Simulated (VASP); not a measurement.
Here is a VASP 6.6.1 calculation.

File POSCAR:

```
Fe3Pb
1.0
    0.0000000000      3.0723652442      3.0723652442
    3.0723652442      0.0000000000      3.0723652442
    3.0723652442      3.0723652442      0.0000000000
Fe Pb
3 1
Direct
    0.2500000000      0.2500000000      0.2500000000
    0.7500000000      0.7500000000      0.7500000000
    0.5000000000      0.5000000000      0.5000000000
    0.0000000000      0.0000000000      0.0000000000
```

Contents of INCAR.step1:

```
PREC     = Accurate       # precision mode
ENCUT    = 520            # plane-wave cutoff, eV
ISMEAR   = 0              # smearing method
SIGMA    = 0.1            # smearing width, eV
LREAL    = F              # projectors in reciprocal space
LASPH    = T              # aspherical terms in the spheres
NELM     = 80             # most SCF steps
NBANDS   = 27             # bands
GGA      = PE             # functional
ALGO     = Normal         # electronic algorithm
EDIFF    = 1E-4           # SCF threshold, eV
LWAVE    = T              # write WAVECAR
LCHARG   = F              # write CHGCAR
```

The input INCAR.step2:

```
PREC     = Accurate       # precision mode
ENCUT    = 520            # plane-wave cutoff, eV
EDIFF    = 1E-6           # SCF threshold, eV
ISMEAR   = 0              # smearing method
SIGMA    = 0.1            # smearing width, eV
LREAL    = F              # projectors in reciprocal space
LASPH    = T              # aspherical terms in the spheres
NELM     = 80             # most SCF steps
ALGO     = Normal         # electronic algorithm
ISIF     = 2              # what is computed and relaxed
LWAVE    = F              # write WAVECAR
LCHARG   = T              # write CHGCAR
METAGGA  = R2SCAN         # meta-GGA
LMIXTAU  = T            
LELF     = T              # ELF
LVHAR    = T            
NBANDS   = 27             # bands
ISTART   = 1
```

Contents of KPOINTS:

```
regular mesh
0
Gamma
  12 12 12
```

Potentials or basis: VASP PAW PBE potentials, release 64 (Fe, Pb_d).

Run with:

```sh
$ cat potpaw_PBE.64/Fe/POTCAR potpaw_PBE.64/Pb_d/POTCAR > POTCAR
$ cp INCAR.step1 INCAR
$ mpirun -np 1 vasp_std > vasp.out
$ cp INCAR.step2 INCAR
$ mpirun -np 1 vasp_std > vasp.out
```

(1) Estimate the pressure.

Answers

(1) -15.6 GPa.

Caveat: the cell stands under tension; the PAW data sets were made with another functional, which shifts forces and pressure a little; the run has no spin polarisation.

Cost: the r2SCAN single point behind this (4 atoms in its input) took 2.8 min of wall time on one MPI rank of Intel Xeon 6975P-C (Granite Rapids). The host was shared with other jobs, which can slow a run.
